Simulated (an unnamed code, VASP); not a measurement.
**CuI: VASP beside the unnamed code**

INCAR

```
SYSTEM = CuI
PREC     = Accurate       ! precision mode
ENCUT    = 520            ! plane-wave cutoff, eV
EDIFF    = 1E-7           ! SCF threshold, eV
ISMEAR   = -1             ! smearing method
SIGMA    = 0.05           ! smearing width, eV
LREAL    = .FALSE.        ! projectors in reciprocal space
LASPH    = .TRUE.         ! aspherical terms in the spheres
NELM     = 100            ! most SCF steps
ALGO     = Normal         ! electronic algorithm
ISIF     = 2              ! what is computed and relaxed
LWAVE    = .FALSE.        ! write WAVECAR
LCHARG   = .FALSE.        ! write CHGCAR
GGA      = PE             ! functional
NBANDS   = 26             ! bands
```

File KPOINTS:

```
regular mesh
0
G
  7 7 7
  0 0 0
```

POSCAR

```
CuI
1.0
    2.2507095758      1.2994477795      6.9718769823
   -2.2507095758      1.2994477795      6.9718769823
    0.0000000000     -2.5988955589      6.9718769823
I Cu
2 2
Direct
    0.5000000000      0.5000000000      0.5000000000
    0.0000000000      0.0000000000      0.0000000000
    0.8770150000      0.8770150000      0.8770150000
    0.1229850000      0.1229850000      0.1229850000
```

File input.yaml:

```yaml
crystal:
  lattice:
    - [2.2507095758, 1.2994477795, 6.9718769823]
    - [-2.2507095758, 1.2994477795, 6.9718769823]
    - [0.0, -2.5988955589, 6.9718769823]
  atoms:
    - { symbol: I, position: [0.5, 0.5, 0.5] }
    - { symbol: I, position: [0.0, 0.0, 0.0] }
    - { symbol: Cu, position: [0.877015, 0.877015, 0.877015] }
    - { symbol: Cu, position: [0.122985, 0.122985, 0.122985] }
hamiltonian:
  xc: pbe
  pseudopotentials: { kind: paw }
kpoints:
  mp_grid: { grid: [7, 7, 7] }
scf:
  occupations: { method: fermi_dirac, width: 0.05 }
output:
  forces: true
  stress: true
  eigenvalues: true
  write_density: true
  write_potential: true
  elf: true
  volumetric_format: npy
```

Alike in both runs: task single point; functional PBE; k mesh 7 × 7 × 7; occupations fermi-dirac, width 0.05 eV; no spin polarisation.

```csv
,VASP,unnamed code
version,VASP 6.6.1,unnamed code
potentials or method,"VASP PAW PBE potentials, release 64 (I, Cu)",unnamed-code PAW
plane-wave cutoff (eV),520,420
valence electrons in the cell,36,72
```

```csv
,VASP,unnamed code,unnamed code less VASP
gap on the k mesh at the Fermi level (eV),none,none,-
pressure (GPa),-1.2,-1.3,-0.02
"traceless stress, the component that is largest in VASP (GPa)",-0.67,-0.66,+0.009
rms of the force components (eV/Å),0.048,0.045,-0.0030
```

Atom by atom the forces differ by 0.003 eV/Å (rms over components). A gap of «none» marks a metal or a gap that the smearing closes. VASP's potentials hold 36 valence electrons a cell and the unnamed code's 72, so a difference there can come from the potentials and not from the codes.

Spin-orbit coupling is off throughout.

Time and hardware:

|  | VASP | unnamed code |
| --- | --- | --- |
| wall time | not given | 16 s |
| run on | 1 core | 2 threads |
| processor | Intel Xeon Platinum 8259CL (Skylake/Cascade Lake) | Intel Xeon at 2.5 GHz (Skylake/Cascade Lake) |
| launch command | `mpirun -np 1 vasp_std > vasp.out` | `dft run input.yaml --threads 2 --pin off --max-ram 5120MiB --backend cpu --events-out ev --progress --plain --runs-dir out` |

Each time is that of a single run on a shared host, so it is rough. A time includes anything else that the run computed. The unnamed code was a development build.
